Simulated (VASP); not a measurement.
## Ga: single point with LDA

Ga:

```
CELL_PARAMETERS angstrom
-1.48942 1.48942 1.48942
1.48942 -1.48942 1.48942
1.48942 1.48942 -1.48942
ATOMIC_POSITIONS crystal
Ga 0.00000 0.00000 0.00000
```

This isn't the form of Ga at room conditions, which is orthorhombic.

```json
{
  "Program": "VASP 6.6.1",
  "Task": "single point",
  "Functional": "LDA",
  "Potentials or basis": "VASP PAW LDA potentials, release 64 (Ga_d)",
  "Cutoff": "500 eV",
  "k mesh": "16 × 16 × 16",
  "Occupations": "tetrahedron",
  "Spin": "no spin polarisation",
  "Dipole correction": "no",
  "Further INCAR settings": "ALGO = Normal; EDIFF = 1e-06; NBANDS = 12"
}
```

```
Pressure               : 36.4 GPa
Band gap on the k mesh : zero (an odd number of electrons rules out a gap without spin polarisation)
```

Levels at points of the mesh, in eV from the Fermi level:
```csv
k point,band 2,band 3,band 4,band 5,band 6,band 7,band 8,band 9,band 10,band 11
"(0.00, 0.00, 0.00)",-15.71,-15.71,-15.29,-15.29,-14.34,17.36,17.36,17.36,20.12,20.12
"(0.50, 0.00, 0.00)",-15.93,-15.31,-15.27,-15.02,-5.73,-4.75,9.12,11.04,13.64,15.36
"(0.50, 0.50, 0.50)",-16.03,-15.08,-15.08,-15.08,1.56,1.56,1.56,4.75,6.27,6.27
```

Run time: 23 s on 1 thread of Intel(R) Xeon(R) Processor (Emerald Rapids) (shared host), peak memory 0.15 GiB.

Caveat: the cell stands under pressure; tetrahedron occupations give inexact forces and stress in metals.
